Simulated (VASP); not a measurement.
Input of a VASP 6.6.1 run:

File INCAR:

```
ALGO     = Normal         # electronic algorithm
EDIFF    = 1E-6           # SCF threshold, eV
ENCUT    = 520            # plane-wave cutoff, eV
GGA      = PE             # functional
ISIF     = 2              # what is computed and relaxed
ISMEAR   = -1             # smearing method
LASPH    = True           # aspherical terms in the spheres
LCHARG   = True           # write CHGCAR
LELF     = True           # ELF
LREAL    = Auto         
LVHAR    = True         
LWAVE    = False          # write WAVECAR
NBANDS   = 156            # bands
NELECT   = 270.0        
NELM     = 60             # most SCF steps
PREC     = Accurate       # precision mode
SIGMA    = 0.01           # smearing width, eV
```

KPOINTS

```
Automatic mesh
0
Gamma
  1 1 1
  0.25 0.25 0.25
```

The input POSCAR:

```
NaGa12O18
1.0
    0.0000000000      9.2496621800      0.0000000000
   -1.3977182400      0.0000000000      5.7085775500
    6.2279771500     -1.5416103600      0.0067278600
Ga O Na
12 18 1
Direct
    0.1166663676      0.6518346182      0.6929712421
    0.2255740619      0.3260900736      0.3100475907
    0.3220012098      0.2073440725      0.8437463034
    0.0228181097      0.7792665511      0.1466980310
    0.4483689948      0.6899014988      0.6864992979
    0.5563831866      0.3121187379      0.3271620971
    0.6350521510      0.2095201489      0.8144970954
    0.3667571015      0.7969689477      0.1860468471
    0.7742402735      0.6927702761      0.6848199076
    0.8790184245      0.3273242207      0.3194948582
    0.9709829423      0.2020114862      0.8703167214
    0.6946334453      0.7972499430      0.1848540593
    0.1746425262      0.7326791985      0.0087092042
    0.1734943801      0.2684576077      0.9910213857
    0.2726167255      0.4159619298      0.6474921729
    0.0565299115      0.5801725821      0.3513971824
    0.0414724629      0.1132930581      0.2478785687
    0.2818046011      0.8897364147      0.6880396379
    0.5014810307      0.7423557694      0.0100822212
    0.5111418500      0.2650130200      1.0071243002
    0.6064866612      0.4418453954      0.6536169970
    0.3918710771      0.5676446690      0.3529648639
    0.3880416865      0.1113209072      0.3270752248
    0.6087468940      0.8973017792      0.6696407600
    0.8252429338      0.7399679766      0.0028360296
    0.8209281976      0.2811658008      1.0015198539
    0.9529172311      0.4080183082      0.6566103258
    0.7280038783      0.5713011567      0.3593994886
    0.7246531555      0.1090892424      0.3390595290
    0.9502365734      0.8857424510      0.7073440683
    1.0853101478      1.0590357093      0.5551415122
```

Potentials or basis: VASP PAW PBE potentials, release 64 (Ga_d, O, Na_pv).

The run is started by

```console
$ cat potpaw_PBE.64/Ga_d/POTCAR potpaw_PBE.64/O/POTCAR potpaw_PBE.64/Na_pv/POTCAR > POTCAR
$ mpirun -np 1 vasp_std > vasp.out
```

**Question.** What does it give for the largest force?

**Answer.** 0.057 eV/Å.

Forces on the atoms (eV/Å):
```
Ga  -0.002 -0.001  0.012
Ga  -0.004 -0.009  0.005
Ga   0.013  0.017  0.009
Ga  -0.011  0.001 -0.009
Ga   0.015 -0.005 -0.005
Ga  -0.011  0.002  0.004
Ga  -0.003  0.001 -0.003
Ga   0.005  0.000  0.006
Ga   0.012  0.021 -0.017
Ga  -0.003  0.006  0.003
Ga   0.020 -0.008  0.010
Ga   0.008  0.007  0.003
O    0.003  0.006 -0.002
O   -0.017  0.003  0.004
O   -0.003  0.010 -0.002
O    0.002  0.001  0.003
O   -0.056 -0.001  0.010
O   -0.015 -0.007 -0.008
O   -0.013 -0.006 -0.008
O    0.011  0.006  0.009
O    0.014 -0.004 -0.001
O   -0.009  0.004  0.005
O    0.023 -0.004 -0.017
O   -0.020  0.001  0.013
O    0.003 -0.002 -0.008
O   -0.004 -0.014  0.010
O    0.007 -0.022  0.004
O   -0.015 -0.006  0.006
O    0.026  0.006 -0.015
O   -0.006 -0.001 -0.010
Na   0.030 -0.002 -0.013
```

Caveat: the k points lie up to 1.10 Å⁻¹ apart; the cell carries a net charge on a neutralising background, which shifts energy and pressure.

The PBE single point behind this (31 atoms in its input) took 86 s on one MPI rank of Intel Xeon 6975P-C (Granite Rapids). The host was shared with other jobs, which can slow a run.
